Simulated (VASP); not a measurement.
A run of VASP 6.6.1 is set up as follows.

INCAR

```
PREC     = Accurate       # precision mode
ENCUT    = 600            # plane-wave cutoff, eV
EDIFF    = 1E-6           # SCF threshold, eV
ISMEAR   = 1              # smearing method
SIGMA    = 0.1            # smearing width, eV
LREAL    = F              # projectors in reciprocal space
LASPH    = T              # aspherical terms in the spheres
NELM     = 120            # most SCF steps
ALGO     = Normal         # electronic algorithm
ISIF     = 2              # what is computed and relaxed
LWAVE    = F              # write WAVECAR
LCHARG   = F              # write CHGCAR
GGA      = PE             # functional
NBANDS   = 16             # bands
GGA_COMPAT= F
```

The input KPOINTS:

```
Automatic mesh
0
Gamma
  12 12 12
```

Contents of POSCAR:

```
Si2Ni
1.0
    0.0000000000      2.7214382157      2.7214382157
    2.7214382157      0.0000000000      2.7214382157
    2.7214382157      2.7214382157      0.0000000000
Si Ni
2 1
Direct
    0.2500000000      0.2500000000      0.2500000000
    0.7500000000      0.7500000000      0.7500000000
    0.0000000000      0.0000000000      0.0000000000
```

Potentials or basis: VASP PAW PBE potentials, release 64 (Si, Ni).

Command:

```bash
$ cat potpaw_PBE.64/Si/POTCAR potpaw_PBE.64/Ni/POTCAR > POTCAR
$ mpirun -np 1 vasp_std > vasp.out
```

(1) Predict the pressure.

(2) What does it give for the band gap on the k mesh?

Answers

(1) -0.1 GPa.

(2) zero (bands 9 and 10 overlap by 2.14 eV).

Run time: the PBE single point behind this (3 atoms in its input) took 31 s (wall time) on one MPI rank of Intel Xeon 8481C. The host was shared, so the time is rough.
